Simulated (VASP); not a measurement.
**CaF2: G0W0 quasiparticle levels with PBEsol**

CaF2:

```xyz
3
Lattice="0.0000 2.7196 2.7196 2.7196 0.0000 2.7196 2.7196 2.7196 0.0000" Properties=species:S:1:pos:R:3 pbc="T T T"
Ca    0.0000    0.0000    0.0000
F     1.3598    1.3598    1.3598
F     4.0794    4.0794    4.0794
```

| Property | Result |
| --- | --- |
| Program | VASP 6.6.1 |
| Task | G0W0 quasiparticle levels |
| Functional | PBEsol |
| Potentials or basis | VASP PAW PBE potentials, release 64 (Ca_sv_GW, F_GW) |
| Cutoff | 500 eV |
| k mesh | 6 × 6 × 6 |
| Occupations | gaussian, width 0.01 eV |
| Spin | no spin polarisation |
| Dipole correction | no |
| GW scheme | G0W0 |
| GW iterations | 1 |
| Cutoff of the response function | 200 |
| Frequency points | 48 |
| Empty bands | 30 |
| Further INCAR settings | ALGO = EVGW0; EDIFF = 1e-08; NBANDS = 42 |

| Quantity | Value |
| --- | --- |
| Quasiparticle gap | 10.45 eV |
| Least direct quasiparticle gap | 10.77 eV |
| Band gap of the starting levels on the mesh | 7.19 eV |
| Least direct gap of the starting levels on the mesh | 7.44 eV |

Wall time 4.4 min on 1 thread of Intel(R) Xeon(R) 6975P-C (Granite Rapids) (shared host), peak memory 0.5 GiB.

Caveat: bands, screening cutoff and mesh are small and nothing is extrapolated, so the quasiparticle values aren't converged.
